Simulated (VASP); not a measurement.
# MnO2 (P4_2/mnm) in VASP: notebook

Aim: see how the results for MnO2 move with the level of theory and the settings. Levels: r2SCAN, r2SCAN+D3(BJ). Tasks: single point.

All numbers are computed with VASP 6.6.1; they aren't measurements. Logs are shortened: lines on timing, memory, paths and dates and some standing lists are left out, and cuts for length are marked.

### 1 The cell of the first run

It takes space group P4_2/mnm (No. 136, tetragonal). The conventional cell has a = 4.398 Å, b = 4.398 Å, c = 2.863 Å, α = 90.00°, β = 90.00°, γ = 90.00°. Mn (site symmetry mmm) has 6 O at 1.88 to 1.90 Å within 2.5 Å. Within 2.5 Å of O (site symmetry m2m) lie 3 Mn at 1.88 to 1.90 Å and 1 O at 2.42 Å.

### 2 Single point, r2SCAN

The input, POSCAR:

```
MnO2
1.0
    4.3980611803      0.0000000000      0.0000000000
    0.0000000000      4.3980611803      0.0000000000
    0.0000000000      0.0000000000      2.8631967345
Mn O
2 4
Direct
    0.0000000000      0.0000000000      0.0000000000
    0.5000000000      0.5000000000      0.5000000000
    0.3051194330      0.3051194330      0.0000000000
    0.1948805670      0.8051194330      0.5000000000
    0.6948805670      0.6948805670      0.0000000000
    0.8051194330      0.1948805670      0.5000000000
```

The input, INCAR.step1:

```
ALGO = Normal
EDIFF = 1E-4
ENCUT = 520
GGA = PE
ISMEAR = 0
LASPH = T
LCHARG = F
LREAL = F
LWAVE = T
NBANDS = 34
NELM = 60
PREC = Accurate
SIGMA = 0.05
```

The input, INCAR.step2:

```
ALGO = Normal
EDIFF = 1E-6
ENCUT = 520
ISIF = 2
ISMEAR = 0
ISTART = 1
LASPH = T
LCHARG = F
LMIXTAU = T
LREAL = F
LWAVE = F
METAGGA = R2SCAN
NBANDS = 34
NELM = 60
PREC = Accurate
SIGMA = 0.05
```

The input, KPOINTS:

```
k-points
0
Gamma
  6 6 10
```

Potentials or basis: VASP PAW PBE potentials, release 64 (Mn_pv, O).

On the command line:

```sh
$ cat potpaw_PBE.64/Mn_pv/POTCAR potpaw_PBE.64/O/POTCAR > POTCAR
$ cp INCAR.step1 INCAR
$ mpirun -np 1 vasp_std > vasp.out
$ cp INCAR.step2 INCAR
$ mpirun -np 1 vasp_std > vasp.out
```

OUTCAR:

```text
EDIFF = 1E-6
   ENCUT = 520
   ISIF = 2
   ISMEAR = 0
   ISTART = 1
   LASPH = T
   LREAL = F
   METAGGA = R2SCAN
   NELM = 60
   PREC = Accurate

 ion  position               nearest neighbor table
   1  0.000  0.000  0.000-   4 1.88   6 1.88   4 1.88   6 1.88   5 1.90   3 1.90
   2  0.500  0.500  0.500-   3 1.88   5 1.88   3 1.88   5 1.88   4 1.90   6 1.90
   3  0.305  0.305  0.000-   2 1.88   2 1.88   1 1.90
   4  0.195  0.805  0.500-   1 1.88   1 1.88   2 1.90
   5  0.695  0.695  0.000-   2 1.88   2 1.88   1 1.90
   6  0.805  0.195  0.500-   1 1.88   1 1.88   2 1.90

  LATTYP: Found a simple tetragonal cell.
 ALAT       =     4.3980611803
 C/A-ratio  =     0.6510133937

  Lattice vectors:

 A1 = (   4.3980611803,   0.0000000000,   0.0000000000)
 A2 = (   0.0000000000,   4.3980611803,   0.0000000000)
 A3 = (   0.0000000000,   0.0000000000,   2.8631967345)

Analysis of symmetry for initial positions (statically):
=====================================================================
 Subroutine PRICEL returns:
 Original cell was already a primitive cell.

 Routine SETGRP: Setting up the symmetry group for a
 simple tetragonal supercell.

 Subroutine GETGRP returns: Found 16 space group operations
 (whereof  8 operations were pure point group operations)
 out of a pool of 16 trial point group operations.

The static configuration has the point symmetry D_2h.
 The point group associated with its full space group is D_4h.

Analysis of symmetry for dynamics (positions and initial velocities):
=====================================================================
 Subroutine PRICEL returns:
 Original cell was already a primitive cell.

 Routine SETGRP: Setting up the symmetry group for a
 simple tetragonal supercell.

 Subroutine GETGRP returns: Found 16 space group operations
 (whereof  8 operations were pure point group operations)
 out of a pool of 16 trial point group operations.

The dynamic configuration has the point symmetry D_2h.
 The point group associated with its full space group is D_4h.

 Subroutine INISYM returns: Found 16 space group operations
 (whereof  8 operations are pure point group operations),
 and found     1 'primitive' translations

----------------------------------------------------------------------------------------

                                     Primitive cell

  volume of cell :      55.3826

  direct lattice vectors                    reciprocal lattice vectors
     4.398061180  0.000000000  0.000000000     0.227372917  0.000000000  0.000000000
[... 94 lines left out ...]
   EDIFF  = 0.1E-05   stopping-criterion for ELM
   LREAL  =      F    real-space projection
   EDIFFG = 0.1E-04   stopping-criterion for IOM
   NSW    =      0    number of steps for IOM
   IBRION =     -1    ionic relax: 0-MD 1-quasi-New 2-CG
   NFREE  =      0    steps in history (QN), initial steepest desc. (CG)
   ISIF   =      2    stress and relaxation
   ISYM   =      2    0-nonsym 1-usesym 2-fastsym
   POTIM  = 0.5000    time-step for ionic-motion
   TEBEG  =    0.0;   TEEND  =   0.0 temperature during run
   PSTRESS=    0.0 pullay stress
   NELECT =      50.0000    total number of electrons
   NUPDOWN=      -1.0000    fix difference up-down
   EMIN   =  10.00;   EMAX   =-10.00  energy-range for DOS
   EFERMI =   0.00;   METHOD = LEGACY
   ISMEAR =     0;   SIGMA  =   0.05  broadening in eV -4-tet -1-fermi 0-gaus
   EFERMI_NEDOS =   21; number of points for ismear=-14 and -15
   IALGO  =     38    algorithm
   IMIX   =      4    mixing-type and parameters
     AMIX     =   0.40;   BMIX     =  1.00
     AMIX_MAG =   1.60;   BMIX_MAG =  1.00
  volume/ion in A,a.u.               =       9.23        62.29
  Fermi-wavevector in a.u.,A,eV,Ry     =   1.582244  2.990009 34.062153  2.503498
  Thomas-Fermi vector in A             =   2.682197
   LORBIT       =      0    0 simple, 1 ext, 2 COOP (PROOUT), +10 PAW based schemes
   METAGGA = R2SCAN    functional components
   LHFCALC =     F    Hartree Fock is set to
   AEXX    =    0.0000 exact exchange contribution
   IVDW    =     0    specifies the selected vdW correction
   LEPSILON=     F    determine dielectric tensor
   LRPA    =     F    only Hartree local field effects (RPA)
 non-spin polarized calculation
 Gauss-broadening in eV      SIGMA  =   0.05
  energy-cutoff  :      520.00
  volume of cell :       55.38
 maximum number of plane-waves:      1520
 NGX is ok and might be reduce to    36
   NGX = 17   NGY = 17   NGZ = 11

 number of electron      49.9999973 magnetization

 Free energy of the ion-electron system (eV)
  ---------------------------------------------------
  ext. energy  EPLUGINS =         0.00000000
  ---------------------------------------------------
  free energy    TOTEN  =       -62.24624963 eV

  energy without entropy =      -62.23357660  energy(sigma->0) =      -62.23991311

 E-fermi :   5.0716     XC(G=0): -12.9143

 val. band max:        5.0640578037   @ k =   0.3333   0.1667   0.0000
 cond. band min:       5.0747051142   @ k =   0.5000   0.1667   0.1000
 fundamental gap:      0.0106473105
 Fermi energy:         5.0716212789

 k-point     1 :       0.0000    0.0000    0.0000
  band No.  band energies     occupation
      1     -45.6307      2.00000
      2     -45.6307      2.00000
      3     -45.3889      2.00000
      4     -45.3889      2.00000
      5     -45.2928      2.00000
      6     -45.2835      2.00000
[... 877 lines left out ...]
     33      16.9162      0.00000
     34      16.9162      0.00000

 [... further k-points ...]
[... 5 lines left out ...]
  --------------------------------------------------------------------------------------
  -------------------------------------------------------------------------------------
  Total       -3.7827710     -3.7827710     -5.0586076     -0.0000000      0.0000000      0.0000000
  in kB     -109.4326482   -109.4326482   -146.3416167     -0.0000000      0.0000000      0.0000000
  external PRESSURE =    -121.7356377 kB  Pullay stress =       0.0000000 kB

 VOLUME and BASIS-vectors are now :
 -----------------------------------------------------------------------------
  energy-cutoff  :      520.00
  volume of cell :       55.38
      direct lattice vectors                 reciprocal lattice vectors
     4.398061180  0.000000000  0.000000000     0.227372917  0.000000000  0.000000000
     0.000000000  4.398061180  0.000000000     0.000000000  0.227372917  0.000000000
     0.000000000  0.000000000  2.863196734     0.000000000  0.000000000  0.349259968

 POSITION                                       TOTAL-FORCE (eV/Angst)
 -----------------------------------------------------------------------------------
      0.00000      0.00000      0.00000         0.000000      0.000000      0.000000
      2.19903      2.19903      1.43160         0.000000      0.000000      0.000000
      1.34193      1.34193      0.00000        -0.210923     -0.210923      0.000000
      0.85710      3.54096      1.43160         0.210923     -0.210923      0.000000
      3.05613      3.05613      0.00000         0.210923      0.210923      0.000000
      3.54096      0.85710      1.43160        -0.210923      0.210923      0.000000
 -----------------------------------------------------------------------------------
    total drift:                               -0.000000      0.000000      0.000000

  FREE ENERGIE OF THE ION-ELECTRON SYSTEM (eV)
  ---------------------------------------------------
  free  energy   TOTEN  =       -62.2462496255 eV

  energy  without entropy=      -62.2335766011  energy(sigma->0) =      -62.23991311
```

Wall time 2.5 min (1 thread of Intel Xeon 6975P-C (Granite Rapids), shared host); peak memory 0.23 GiB.

What came out:

```yaml
Free_energy: -62.2462 eV
Pressure: -12.2 GPa
Largest_force: 0.298 eV/Å
Band_gap_on_the_k_mesh: zero (bands 25 and 26 overlap by 0.92 eV)
```

Forces on the atoms (eV/Å):
```
Mn   0.000  0.000  0.000
Mn   0.000  0.000  0.000
O   -0.211 -0.211  0.000
O    0.211 -0.211  0.000
O    0.211  0.211  0.000
O   -0.211  0.211  0.000
```

Caveat: the cell stands under tension; the PAW data sets were made with another functional, which shifts forces and pressure a little; the run has no spin polarisation; semilocal functionals often make such compounds metallic where correlation or magnetic order opens a gap, which also shifts bond lengths.

### 3 Single point, r2SCAN+D3(BJ), collinear spin, antiferromagnetic start

This run uses another cell than the first one, of 9.16 Å³/atom.

The input, POSCAR:

```
MnO2
1.0
    4.3832916076     -0.0000000117      0.0000000000
   -0.0000000117      4.3832916076      0.0000000000
    0.0000000000      0.0000000000      2.8611299193
Mn O
2 4
Direct
    0.0000000000      0.0000000000      0.0000000000
    0.5000000000      0.5000000000      0.5000000000
    0.3047584487      0.3047584487      0.0000000000
    0.1952415517      0.8047584483      0.5000000000
    0.6952415513      0.6952415513      0.0000000000
    0.8047584483      0.1952415517      0.5000000000
```

The input, INCAR.step1:

```
SYSTEM = MnO2
  PREC = Accurate
  ENCUT = 520
  ISMEAR = -5
  SIGMA = 0.1
  LREAL = .FALSE.
  LASPH = .TRUE.
  NELM = 150
  ISPIN = 2
  MAGMOM = 3 -3 0 0 0 0
  LMAXMIX = 4
  NBANDS = 38
  GGA = PE
  ALGO = Normal
  EDIFF = 1E-4
  LWAVE = .TRUE.
  LCHARG = .FALSE.
```

The input, INCAR.step2:

```
SYSTEM = MnO2
  PREC = Accurate
  ENCUT = 520
  EDIFF = 1E-6
  ISMEAR = -5
  SIGMA = 0.1
  LREAL = .FALSE.
  LASPH = .TRUE.
  NELM = 150
  ALGO = Normal
  ISIF = 2
  LWAVE = .FALSE.
  LCHARG = .FALSE.
  ISPIN = 2
  MAGMOM = 3 -3 0 0 0 0
  LORBIT = 11
  LMAXMIX = 4
  METAGGA = R2SCAN
  LMIXTAU = .TRUE.
  IVDW = 12
  VDW_S6 = 1.0
  VDW_S8 = 0.78981345
  VDW_A1 = 0.49484001
  VDW_A2 = 5.73083694
  NBANDS = 38
  ISTART = 1
```

The input, KPOINTS:

```
Automatic mesh
0
G
  6 6 10
  0 0 0
```

Potentials or basis: VASP PAW PBE potentials, release 64 (Mn_pv, O).

On the command line:

```sh
$ cat potpaw_PBE.64/Mn_pv/POTCAR potpaw_PBE.64/O/POTCAR > POTCAR
$ cp INCAR.step1 INCAR
$ mpirun -np 1 vasp_std > vasp.out
$ cp INCAR.step2 INCAR
$ mpirun -np 1 vasp_std > vasp.out
```

Run time: 4.8 min. Hardware: 1 thread of Intel Xeon 6975P-C (Granite Rapids), shared host; peak memory 0.33 GiB.

Results (log left out):

| Quantity | Value |
| --- | --- |
| Free energy | -65.9697 eV |
| Pressure | -0.3 GPa |
| Largest force | 0.029 eV/Å |
| Band gap on the k mesh | 0.32 eV |
| Net moment | 0.00 μB per cell |
| Site moments | Mn +2.70, -2.70; O -0.04, +0.04 (each value once) μB |
| Valence electrons inside the program's atomic spheres | Mn 11.71; O 5.08 |
| Dispersion energy per atom | -0.077 eV |

Forces on the atoms (eV/Å):
```
Mn   0.000  0.000  0.000
Mn   0.000  0.000  0.000
O   -0.021 -0.021  0.000
O    0.021 -0.021  0.000
O    0.021  0.021  0.000
O   -0.021  0.021  0.000
```

Stress tensor (GPa, compression positive):
```
-0.50  0.00  0.00
 0.00 -0.50  0.00
 0.00  0.00  0.04
```

Levels at points of the mesh, in eV from the valence-band top:
Spin up:
| k point | band 21 | band 22 | band 23 | band 24 | band 25 | band 26 | band 27 | band 28 | band 29 | band 30 |
| --- | --- | --- | --- | --- | --- | --- | --- | --- | --- | --- |
| (0.00, 0.00, 0.00) | -1.98 | -1.48 | -0.95 | -0.87 | -0.28 | 0.33 | 1.10 | 1.79 | 2.77 | 3.76 |
| (0.50, 0.00, 0.00) | -2.30 | -1.53 | -1.37 | -1.28 | -0.81 | 1.67 | 2.02 | 2.65 | 2.77 | 3.06 |
| (0.50, 0.50, 0.00) | -2.46 | -2.36 | -1.89 | -1.86 | 0.00 | 0.32 | 1.09 | 2.78 | 2.99 | 3.63 |
| (0.00, 0.00, 0.50) | -2.96 | -2.66 | -2.31 | -1.05 | -0.26 | 1.88 | 2.03 | 2.14 | 2.24 | 2.91 |
| (0.50, 0.00, 0.50) | -2.71 | -1.88 | -1.77 | -1.51 | -1.25 | 1.16 | 1.58 | 2.08 | 2.22 | 2.72 |
| (0.50, 0.50, 0.50) | -2.33 | -2.02 | -1.30 | -0.76 | -0.74 | 1.81 | 2.11 | 2.26 | 2.36 | 2.53 |
Spin down:
| k point | band 22 | band 23 | band 24 | band 25 | band 26 | band 27 | band 28 | band 29 |
| --- | --- | --- | --- | --- | --- | --- | --- | --- |
| (0.00, 0.00, 0.00) | -1.48 | -0.95 | -0.87 | -0.28 | 0.33 | 1.10 | 1.79 | 2.77 |
| (0.50, 0.00, 0.00) | -1.53 | -1.37 | -1.28 | -0.81 | 1.67 | 2.02 | 2.65 | 2.77 |
| (0.50, 0.50, 0.00) | -2.36 | -1.89 | -1.86 | 0.00 | 0.32 | 1.09 | 2.78 | 2.99 |
| (0.00, 0.00, 0.50) | -2.66 | -2.31 | -1.05 | -0.26 | 1.88 | 2.03 | 2.14 | 2.24 |
| (0.50, 0.00, 0.50) | -1.88 | -1.77 | -1.51 | -1.25 | 1.16 | 1.58 | 2.08 | 2.22 |
| (0.50, 0.50, 0.50) | -2.02 | -1.30 | -0.76 | -0.74 | 1.81 | 2.11 | 2.26 | 2.36 |

Caveat: the PAW data sets were made with another functional, which shifts forces and pressure a little.

### 4 Single point, r2SCAN, collinear spin, antiferromagnetic start

This run uses another cell than the first one, of 9.16 Å³/atom.

POSCAR is that of step 3.

The input, INCAR.step1:

```
SYSTEM = MnO2
PREC = Accurate
ENCUT = 520
ISMEAR = -4
SIGMA = 0.1
LREAL = .FALSE.
LASPH = .TRUE.
NELM = 150
ISPIN = 2
MAGMOM = 3 -3 0 0 0 0
LMAXMIX = 4
NBANDS = 38
GGA = PE
ALGO = Normal
EDIFF = 1E-4
LWAVE = .TRUE.
LCHARG = .FALSE.
```

The input, INCAR.step2:

```
SYSTEM = MnO2
PREC = Accurate
ENCUT = 520
EDIFF = 1E-6
ISMEAR = -4
SIGMA = 0.1
LREAL = .FALSE.
LASPH = .TRUE.
NELM = 150
ALGO = Normal
ISIF = 2
LWAVE = .FALSE.
LCHARG = .FALSE.
ISPIN = 2
MAGMOM = 3 -3 0 0 0 0
LORBIT = 11
LMAXMIX = 4
METAGGA = R2SCAN
LMIXTAU = .TRUE.
NBANDS = 38
ISTART = 1
```

The input, KPOINTS:

```
regular mesh
0
G
  6 6 10
  0 0 0
```

Potentials or basis: VASP PAW PBE potentials, release 64 (Mn_pv, O).

On the command line:

```sh
$ cat potpaw_PBE.64/Mn_pv/POTCAR potpaw_PBE.64/O/POTCAR > POTCAR
$ cp INCAR.step1 INCAR
$ mpirun -np 1 vasp_std > vasp.out
$ cp INCAR.step2 INCAR
$ mpirun -np 1 vasp_std > vasp.out
```

OUTCAR:

```text
SYSTEM = MnO2
   PREC = Accurate
   ENCUT = 520
   EDIFF = 1E-6
   ISMEAR = -4
   LREAL = .FALSE.
   LASPH = .TRUE.
   NELM = 150
   ISIF = 2
   ISPIN = 2
   LORBIT = 11
   METAGGA = R2SCAN
   ISTART = 1

 ion  position               nearest neighbor table
   1  0.000  0.000  0.000-   4 1.87   6 1.87   4 1.87   6 1.87   5 1.89   3 1.89
   2  0.500  0.500  0.500-   3 1.87   5 1.87   3 1.87   5 1.87   4 1.89   6 1.89
   3  0.305  0.305  0.000-   2 1.87   2 1.87   1 1.89
   4  0.195  0.805  0.500-   1 1.87   1 1.87   2 1.89
   5  0.695  0.695  0.000-   2 1.87   2 1.87   1 1.89
   6  0.805  0.195  0.500-   1 1.87   1 1.87   2 1.89

  LATTYP: Found a simple tetragonal cell.
 ALAT       =     4.3832916076
 C/A-ratio  =     0.6527354727

  Lattice vectors:

[... 2164 lines left out ...]
      0.00000      0.00000      0.00000         0.000000      0.000000      0.000000
      2.19165      2.19165      1.43056         0.000000      0.000000      0.000000
      1.33585      1.33585      0.00000        -0.021183     -0.021183      0.000000
      0.85580      3.52749      1.43056         0.021183     -0.021183      0.000000
      3.04745      3.04745      0.00000         0.021183      0.021183     -0.000000
      3.52749      0.85580      1.43056        -0.021183      0.021183     -0.000000
 -----------------------------------------------------------------------------------
    total drift:                                0.000000      0.000000     -0.000000

  FREE ENERGIE OF THE ION-ELECTRON SYSTEM (eV)
  ---------------------------------------------------
  free  energy   TOTEN  =       -65.5088291948 eV

  energy  without entropy=      -65.5088291948  energy(sigma->0) =      -65.50882919

 total charge

# of ion       s       p       d       tot
------------------------------------------
    1        0.386   6.476   4.846  11.707
    2        0.386   6.476   4.846  11.707
    3        1.574   3.503   0.000   5.077
    4        1.574   3.503   0.000   5.077
    5        1.574   3.503   0.000   5.077
    6        1.574   3.503   0.000   5.077
--------------------------------------------------
tot          7.066  26.964   9.691  43.721

 magnetization (x)

# of ion       s       p       d       tot
------------------------------------------
    1        0.011   0.022   2.666   2.700
    2       -0.011  -0.022  -2.666  -2.700
    3       -0.002  -0.043   0.000  -0.045
    4        0.002   0.043   0.000   0.045
    5       -0.002  -0.043   0.000  -0.045
    6        0.002   0.043   0.000   0.045
--------------------------------------------------
tot          0.000   0.000   0.000   0.000
```

Wall time 17 min (1 thread of Oxide Virtual Turin-like, shared host); peak memory 0.29 GiB.

Results:

| Item | Value |
| --- | --- |
| Free energy | -65.5088 eV |
| Pressure | 1.0 GPa |
| Largest force | 0.030 eV/Å |
| Band gap on the k mesh | 0.32 eV |
| Net moment | 0.00 μB per cell |
| Site moments | Mn +2.70, -2.70; O -0.04, +0.04 (each value once) μB |
| Valence electrons inside the program's atomic spheres | Mn 11.71; O 5.08 |

Forces on the atoms (eV/Å):
```
Mn   0.000  0.000  0.000
Mn   0.000  0.000  0.000
O   -0.021 -0.021  0.000
O    0.021 -0.021  0.000
O    0.021  0.021  0.000
O   -0.021  0.021  0.000
```

Levels at points of the mesh, in eV from the valence-band top:
Spin up:
| k point | band 21 | band 22 | band 23 | band 24 | band 25 | band 26 | band 27 | band 28 | band 29 | band 30 |
| --- | --- | --- | --- | --- | --- | --- | --- | --- | --- | --- |
| (0.00, 0.00, 0.00) | -1.98 | -1.48 | -0.95 | -0.87 | -0.28 | 0.33 | 1.10 | 1.79 | 2.77 | 3.76 |
| (0.50, 0.00, 0.00) | -2.30 | -1.53 | -1.37 | -1.28 | -0.81 | 1.67 | 2.02 | 2.65 | 2.77 | 3.06 |
| (0.50, 0.50, 0.00) | -2.46 | -2.36 | -1.89 | -1.86 | 0.00 | 0.32 | 1.09 | 2.78 | 2.99 | 3.63 |
| (0.00, 0.00, 0.50) | -2.96 | -2.66 | -2.31 | -1.05 | -0.26 | 1.88 | 2.03 | 2.14 | 2.24 | 2.91 |
| (0.50, 0.00, 0.50) | -2.71 | -1.88 | -1.77 | -1.51 | -1.25 | 1.16 | 1.58 | 2.08 | 2.22 | 2.72 |
| (0.50, 0.50, 0.50) | -2.33 | -2.02 | -1.30 | -0.76 | -0.74 | 1.81 | 2.11 | 2.26 | 2.36 | 2.53 |
Spin down:
| k point | band 22 | band 23 | band 24 | band 25 | band 26 | band 27 | band 28 | band 29 |
| --- | --- | --- | --- | --- | --- | --- | --- | --- |
| (0.00, 0.00, 0.00) | -1.48 | -0.95 | -0.87 | -0.28 | 0.33 | 1.10 | 1.79 | 2.77 |
| (0.50, 0.00, 0.00) | -1.53 | -1.37 | -1.28 | -0.81 | 1.67 | 2.02 | 2.65 | 2.77 |
| (0.50, 0.50, 0.00) | -2.36 | -1.89 | -1.86 | 0.00 | 0.32 | 1.09 | 2.78 | 2.99 |
| (0.00, 0.00, 0.50) | -2.66 | -2.31 | -1.05 | -0.26 | 1.88 | 2.03 | 2.14 | 2.24 |
| (0.50, 0.00, 0.50) | -1.88 | -1.77 | -1.51 | -1.25 | 1.16 | 1.58 | 2.08 | 2.22 |
| (0.50, 0.50, 0.50) | -2.02 | -1.30 | -0.76 | -0.74 | 1.81 | 2.11 | 2.26 | 2.36 |

Caveat: the PAW data sets were made with another functional, which shifts forces and pressure a little. A k mesh can miss the band edges.

(Part 1 of 2 ends here.)
